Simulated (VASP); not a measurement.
# CdS (F-43m) in VASP: relaxation of cell and atoms with PBE+D3(BJ)

Aim: the relaxation of cell and atoms of CdS with PBE+D3(BJ).

Program: VASP 6.6.1. These are calculated values, not measurements. Logs are shortened: lines on timing, memory, paths and dates and some standing lists are left out, and cuts for length are marked.

## Step 1: The cell of the first run

It takes space group F-43m (No. 216, cubic). Conventional cell: a = 5.886 Å, b = 5.886 Å, c = 5.886 Å, α = 90.00°, β = 90.00°, γ = 90.00°. Cd (site symmetry -43m) has 4 S at 2.55 Å within 3.4 Å. S (site symmetry -43m) has 4 Cd at 2.55 Å within 3.4 Å.

## Step 2: Relaxation of cell and atoms, PBE+D3(BJ)

INCAR reads:

```
SYSTEM = CdS
ALGO = Normal
EDIFF = 1E-7
EDIFFG = -0.002
ENCUT = 500
GGA = PE
GGA_COMPAT = .FALSE.
IBRION = 2
ISIF = 3
ISMEAR = 0
IVDW = 12
LASPH = .TRUE.
LCHARG = .FALSE.
LREAL = .FALSE.
LWAVE = .FALSE.
NELM = 120
NELMIN = 4
NSW = 100
PREC = Accurate
SIGMA = 0.02
```

KPOINTS reads:

```
k-points
0
G
  8 8 8
  0 0 0
```

POSCAR reads:

```
CdS
1.0
    0.0000000000      2.9429534600      2.9429534600
    2.9429534600      0.0000000000      2.9429534600
    2.9429534600      2.9429534600      0.0000000000
Cd S
1 1
Direct
    0.0000000000      0.0000000000      0.0000000000
    0.7500000000      0.7500000000      0.7500000000
```

Potentials or basis: VASP PAW PBE potentials, release 64 (Cd, S).

The run is started by

```sh
$ cat potpaw_PBE.64/Cd/POTCAR potpaw_PBE.64/S/POTCAR > POTCAR
$ mpirun -np 1 vasp_std > vasp.out
```

OUTCAR:

```text
SYSTEM = CdS
   EDIFF = 1E-7
   EDIFFG = -0.002
   ENCUT = 500
   GGA = PE
   IBRION = 2
   ISIF = 3
   ISMEAR = 0
   IVDW = 12
   LASPH = .TRUE.
   LREAL = .FALSE.
   NELM = 120
   NELMIN = 4
   NSW = 100
   PREC = Accurate
 IVDW          = 12

 ion  position               nearest neighbor table
   1  0.000  0.000  0.000-   2 2.55   2 2.55   2 2.55   2 2.55
   2  0.750  0.750  0.750-   1 2.55   1 2.55   1 2.55   1 2.55

  LATTYP: Found a face centered cubic cell.
 ALAT       =     5.8859069200

  Lattice vectors:

 A1 = (   0.0000000000,   2.9429534600,   2.9429534600)
 A2 = (   2.9429534600,   0.0000000000,   2.9429534600)
 A3 = (   2.9429534600,   2.9429534600,   0.0000000000)

Analysis of symmetry for initial positions (statically):
=====================================================================
 Subroutine PRICEL returns:
 Original cell was already a primitive cell.

 Routine SETGRP: Setting up the symmetry group for a
 face centered cubic supercell.

 Subroutine GETGRP returns: Found 24 space group operations
 (whereof 24 operations were pure point group operations)
 out of a pool of 48 trial point group operations.

The static configuration has the point symmetry T_d .

Analysis of symmetry for dynamics (positions and initial velocities):
=====================================================================
 Subroutine PRICEL returns:
 Original cell was already a primitive cell.

 Routine SETGRP: Setting up the symmetry group for a
 face centered cubic supercell.

 Subroutine GETGRP returns: Found 24 space group operations
 (whereof 24 operations were pure point group operations)
 out of a pool of 48 trial point group operations.

The dynamic configuration has the point symmetry T_d .

 Subroutine INISYM returns: Found 24 space group operations
 (whereof 24 operations are pure point group operations),
 and found     1 'primitive' translations

----------------------------------------------------------------------------------------

                                     Primitive cell

  volume of cell :      50.9777

  direct lattice vectors                    reciprocal lattice vectors
     0.000000000  2.942953460  2.942953460    -0.169897352  0.169897352  0.169897352
     2.942953460  0.000000000  2.942953460     0.169897352 -0.169897352  0.169897352
     2.942953460  2.942953460  0.000000000     0.169897352  0.169897352 -0.169897352

  length of vectors
     4.161964697  4.161964697  4.161964697     0.294270846  0.294270846  0.294270846

  position of ions in fractional coordinates (direct lattice)
     0.000000000  0.000000000  0.000000000
     0.750000000  0.750000000  0.750000000

  ion indices of the primitive-cell ions
   primitive index   ion index
                 1           1
                 2           2

----------------------------------------------------------------------------------------

 KPOINTS: k-points

Automatic generation of k-mesh.
 Grid dimensions read from file:
 generate k-points for:    8    8    8

 Generating k-lattice:

  Cartesian coordinates                     Fractional coordinates (reciprocal lattice)
    -0.021237169  0.021237169  0.021237169     0.125000000  0.000000000  0.000000000
     0.021237169 -0.021237169  0.021237169     0.000000000  0.125000000  0.000000000
     0.021237169  0.021237169 -0.021237169     0.000000000  0.000000000  0.125000000

  Length of vectors
     0.036783856  0.036783856  0.036783856

  Shift w.r.t. Gamma in fractional coordinates (k-lattice)
     0.000000000  0.000000000  0.000000000

 Subroutine IBZKPT returns following result:
 ===========================================

 Found     29 irreducible k-points:

 Following reciprocal coordinates:
            Coordinates               Weight
  0.000000  0.000000  0.000000      1.000000
  0.125000  0.000000  0.000000      8.000000
  0.250000  0.000000  0.000000      8.000000
  0.375000  0.000000  0.000000      8.000000
  0.500000  0.000000  0.000000      4.000000
  0.125000  0.125000  0.000000      6.000000
[... 16 lines left out ...]
  0.500000  0.250000  0.125000     48.000000
 -0.375000  0.250000  0.125000     24.000000
 [... further k-points ...]
   k-points           NKPTS =     29   k-points in BZ     NKDIM =     29   number of bands    NBANDS=     13
   number of dos      NEDOS =    301   number of ions     NIONS =      2
   total plane-waves  NPLWV =  27000
   dimension x,y,z NGX =    30 NGY =   30 NGZ =   30
   dimension x,y,z NGXF=    60 NGYF=   60 NGZF=   60
   ions per type =               1   1
   NGX,Y,Z   is equivalent  to a cutoff of  11.98, 11.98, 11.98 a.u.
   NGXF,Y,Z  is equivalent  to a cutoff of  23.97, 23.97, 23.97 a.u.
 SYSTEM =  CdS
   PREC   = accura    normal or accurate (medium, high low for compatibility)
   ISTART =      0    job   : 0-new  1-cont  2-samecut
   ICHARG =      2    charge: 1-file 2-atom 10-const
   ISPIN  =      1    spin polarized calculation?
   LNONCOLLINEAR =      F non collinear calculations
   LSORBIT =      F    spin-orbit coupling
   LASPH  =      T    aspherical Exc in radial PAW
   ENCUT  =  500.0 eV  36.75 Ry    6.06 a.u.   7.59  7.59  7.59*2*pi/ulx,y,z
   NELM   =    120;   NELMIN=  4; NELMDL= -5     # of ELM steps
   EDIFF  = 0.1E-06   stopping-criterion for ELM
   LREAL  =      F    real-space projection
   EDIFFG = -.2E-02   stopping-criterion for IOM
   NSW    =    100    number of steps for IOM
   IBRION =      2    ionic relax: 0-MD 1-quasi-New 2-CG
   NFREE  =      1    steps in history (QN), initial steepest desc. (CG)
   ISIF   =      3    stress and relaxation
   ISYM   =      2    0-nonsym 1-usesym 2-fastsym
   POTIM  = 0.5000    time-step for ionic-motion
   TEBEG  =    0.0;   TEEND  =   0.0 temperature during run
   PSTRESS=    0.0 pullay stress
   NELECT =      18.0000    total number of electrons
   NUPDOWN=      -1.0000    fix difference up-down
   EMIN   =  10.00;   EMAX   =-10.00  energy-range for DOS
   EFERMI =   0.00;   METHOD = LEGACY
   ISMEAR =     0;   SIGMA  =   0.02  broadening in eV -4-tet -1-fermi 0-gaus
   EFERMI_NEDOS =   21; number of points for ismear=-14 and -15
   IALGO  =     38    algorithm
   IMIX   =      4    mixing-type and parameters
     AMIX     =   0.40;   BMIX     =  1.00
     AMIX_MAG =   1.60;   BMIX_MAG =  1.00
  volume/ion in A,a.u.               =      25.49       172.01
  Fermi-wavevector in a.u.,A,eV,Ry     =   1.157104  2.186609 18.216690  1.338889
  Thomas-Fermi vector in A             =   2.293718
   LORBIT       =      0    0 simple, 1 ext, 2 COOP (PROOUT), +10 PAW based schemes
   GGA     = PE    functional components
   LHFCALC =     F    Hartree Fock is set to
   AEXX    =    0.0000 exact exchange contribution
   IVDW    =    12    specifies the selected vdW correction
   LEPSILON=     F    determine dielectric tensor
   LRPA    =     F    only Hartree local field effects (RPA)
 conjugate gradient relaxation of ions
 non-spin polarized calculation
 Gauss-broadening in eV      SIGMA  =   0.02
  energy-cutoff  :      500.00
  volume of cell :       50.98
 maximum number of plane-waves:      1311
   NGX = 15   NGY = 15   NGZ = 15

--------------------------------------- Ionic step        1  -------------------------------------------

 number of electron      17.9999991 magnetization

 Free energy of the ion-electron system (eV)
  ---------------------------------------------------
  ext. energy  EPLUGINS =         0.00000000
  ---------------------------------------------------
  free energy    TOTEN  =        -6.14112175 eV

  energy without entropy =       -6.14112175  energy(sigma->0) =       -6.14112175

------------------------ aborting loop because EDIFF is reached ----------------------------------------

 Edisp (eV)   -0.59480

 E8    (eV) :    -0.2421

  FORCE on cell =-STRESS in cart. coord.  units (eV):
  Direction    XX          YY          ZZ          XY          YZ          ZX
  --------------------------------------------------------------------------------------
  -------------------------------------------------------------------------------------
  Total      -0.20478    -0.20478    -0.20478     0.00000    -0.00000    -0.00000
  in kB      -6.43588    -6.43588    -6.43588     0.00000    -0.00000    -0.00000
  external pressure =       -6.44 kB  Pullay stress =        0.00 kB
[... 61 lines left out ...]
  energy  without entropy=       -6.7369708953  energy(sigma->0) =       -6.73697090

--------------------------------------- Ionic step        3  -------------------------------------------

 number of electron      17.9999995 magnetization

 Free energy of the ion-electron system (eV)
  ---------------------------------------------------
  ext. energy  EPLUGINS =         0.00000000
  ---------------------------------------------------
  free energy    TOTEN  =        -6.13465845 eV

  energy without entropy =       -6.13465845  energy(sigma->0) =       -6.13465845

 E-fermi :   1.3228     XC(G=0):  -9.0756

 val. band max:        1.1799043402   @ k =   0.0000   0.0000   0.0000
 cond. band min:       2.2946772937   @ k =   0.0000   0.0000   0.0000
 fundamental gap:      1.1147729535
 Fermi energy:         1.3227909257

 k-point     1 :       0.0000    0.0000    0.0000
  band No.  band energies     occupation
      1     -11.0939      2.00000
      2      -6.4919      2.00000
      3      -6.4919      2.00000
      4      -6.4919      2.00000
      5      -6.0334      2.00000
      6      -6.0334      2.00000
      7       1.1799      2.00000
      8       1.1799      2.00000
      9       1.1799      2.00000
     10       2.2947      0.00000
     11       7.7293      0.00000
     12       7.7293      0.00000
     13       7.7293      0.00000
[... 353 lines left out ...]
 k-point    24 :      -0.3750    0.2500    0.1250
  band No.  band energies     occupation
      1     -10.6207      2.00000
      2      -6.3342      2.00000
      3      -6.2981      2.00000
      4      -6.0573      2.00000
      5      -6.0076      2.00000
      6      -5.5578      2.00000
      7      -2.8475      2.00000
      8      -0.7052      2.00000
      9      -0.0038      2.00000
     10       5.5173      0.00000
     11       7.0132      0.00000
     12       8.3814      0.00000
     13       9.5259      0.00000

 [... further k-points ...]

------------------------ aborting loop because EDIFF is reached ----------------------------------------

 Edisp (eV)   -0.60243

 E8    (eV) :    -0.2453

  FORCE on cell =-STRESS in cart. coord.  units (eV):
  Direction    XX          YY          ZZ          XY          YZ          ZX
  --------------------------------------------------------------------------------------
  -------------------------------------------------------------------------------------
  Total      -0.00225    -0.00225    -0.00225     0.00000    -0.00000     0.00000
  in kB      -0.07149    -0.07149    -0.07149     0.00000    -0.00000     0.00000
  external pressure =       -0.07 kB  Pullay stress =        0.00 kB
[... 17 lines left out ...]
  FREE ENERGIE OF THE ION-ELECTRON SYSTEM (eV)
  ---------------------------------------------------
  free  energy   TOTEN  =        -6.7370924625 eV

  energy  without entropy=       -6.7370924625  energy(sigma->0) =       -6.73709246

 reached required accuracy - stopping structural energy minimisation
```

It took 35 s on 1 thread of Intel Xeon 8481C, shared host; peak memory 0.19 GiB.

Results:

```yaml
Free_energy: -6.7371 eV
Relaxed_volume: 25.20 Å³/atom
Relaxed_cell: a = 4.146 Å, b = 4.146 Å, c = 4.146 Å, α = 60.00°, β = 60.00°, γ = 60.00°
Space_group_after_relaxing_to_0.1_Å: F-43m (No. 216)
Energy_gained_by_relaxing: 0.6 meV/atom
Ionic_steps: 3
Pressure_after_relaxing: 0.0 GPa
Band_gap_on_the_k_mesh: 1.11 eV
Dispersion_energy_per_atom: -0.301 eV
```

The path:
```
step  energy change (eV)  largest force (eV/Å)  pressure (GPa)  volume (Å³)
   1              0.0000                0.0000           -0.64        50.98
   2             -0.0010                0.0000            0.22        50.23
   3             -0.0012                0.0000           -0.01        50.41
```

Final structure:
```xyz
2
Lattice="0.0000 2.9319 2.9319 2.9319 0.0000 2.9319 2.9319 2.9319 0.0000" Properties=species:S:1:pos:R:3 pbc="T T T"
Cd    0.0000    0.0000    0.0000
S     4.3979    4.3979    4.3979
```

Levels at points of the mesh, in eV from the valence-band top:
```csv
k point,band 5,band 6,band 7,band 8,band 9,band 10,band 11,band 12,band 13
"(0.00, 0.00, 0.00)",-7.21,-7.21,0.00,0.00,0.00,1.11,6.55,6.55,6.55
"(0.50, 0.00, 0.00)",-7.18,-6.85,-4.31,-0.73,-0.73,2.99,7.01,7.01,7.43
"(0.50, 0.50, 0.00)",-7.13,-6.78,-3.88,-1.82,-1.82,3.58,4.33,9.17,10.69
```
